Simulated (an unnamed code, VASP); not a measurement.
## Ge in VASP and in the unnamed code

```xyz
1
Lattice="-1.6810 1.6810 1.6810 1.6810 -1.6810 1.6810 1.6810 1.6810 -1.6810" Properties=species:S:1:pos:R:3 pbc="T T T"
Ge    0.0000    0.0000    0.0000
```

Alike in both runs: task relaxation of cell and atoms; functional PBE; k mesh 20 × 20 × 20; occupations fermi-dirac, width 0.05 eV; no spin polarisation.

```csv
,VASP,unnamed code
version,VASP 6.6.1,unnamed code
potentials or method,"VASP PAW PBE potentials, release 64 (Ge_d)","PAW with the unnamed code's default frozen-core files, scalar-relativistic"
plane-wave cutoff (eV),600,420
valence electrons in the cell,14,14
```

```csv
,VASP,unnamed code,unnamed code less VASP
relaxed volume (Å³/atom),19.20,19.16,-0.041
relaxed length of the cell vector where the two differ most in proportion (Å),2.922,2.920,-0.0021
```

Time and hardware:

- unnamed code: 8.7 s of wall time on 1 thread of an Intel Xeon Platinum 8488C (Sapphire Rapids), started by `dft run input.yaml --threads 1 --pin off --max-ram 3584MiB --backend cpu --events-out ev --progress --plain --runs-dir out`.

Each run was timed once on a shared host, so it is rough. The unnamed code's time covers its whole relaxation, of 4 steps. The unnamed code was a development build. These times show the scale of the cost.
